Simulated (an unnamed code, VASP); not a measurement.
Two plane-wave programs on Si2Mo

```
Mo Si
1.0
    -1.55022    1.55022    3.79803
     1.55022   -1.55022    3.79803
     1.55022    1.55022   -3.79803
Mo Si
1 2
Direct
  0.00000 0.00000 0.00000
  0.33500 0.33500 0.00000
  0.66500 0.66500 0.00000
```

Alike in both runs: task relaxation of cell and atoms; functional PBE; k mesh 15 × 15 × 15; occupations fermi-dirac, width 0.05 eV; no spin polarisation.

|  | VASP | unnamed code |
| --- | --- | --- |
| version | VASP 6.6.1 | unnamed code |
| potentials or method | VASP PAW PBE potentials, release 64 (Mo_sv, Si) | PAW with the unnamed code's default frozen-core files, scalar-relativistic |
| plane-wave cutoff (eV) | 600 | 420 |
| valence electrons in the cell | 22 | 22 |

|  | VASP | unnamed code | unnamed code less VASP |
| --- | --- | --- | --- |
| relaxed volume (Å³/atom) | 13.59 | 13.58 | -0.009 |
| relaxed length of the cell vector where the two differ most in proportion (Å) | 4.547 | 4.546 | -0.0010 |

Run times:

|  | VASP | unnamed code |
| --- | --- | --- |
| wall time | not given | 50 s |
| run on | 1 core | 2 threads |
| processor | AMD EPYC 9755 | Intel Xeon at 2.5 GHz (Skylake/Cascade Lake) |
| launch command | `mpirun -np 1 vasp_std > vasp.out` | `dft run input.yaml --threads 2 --pin off --max-ram 5120MiB --backend cpu --events-out ev --progress --plain --runs-dir out` |

Each run was timed once on a host shared with other jobs, which can slow it. The unnamed code's time covers its whole relaxation, of 6 steps. The unnamed code was a development build. These times show the scale of the cost.
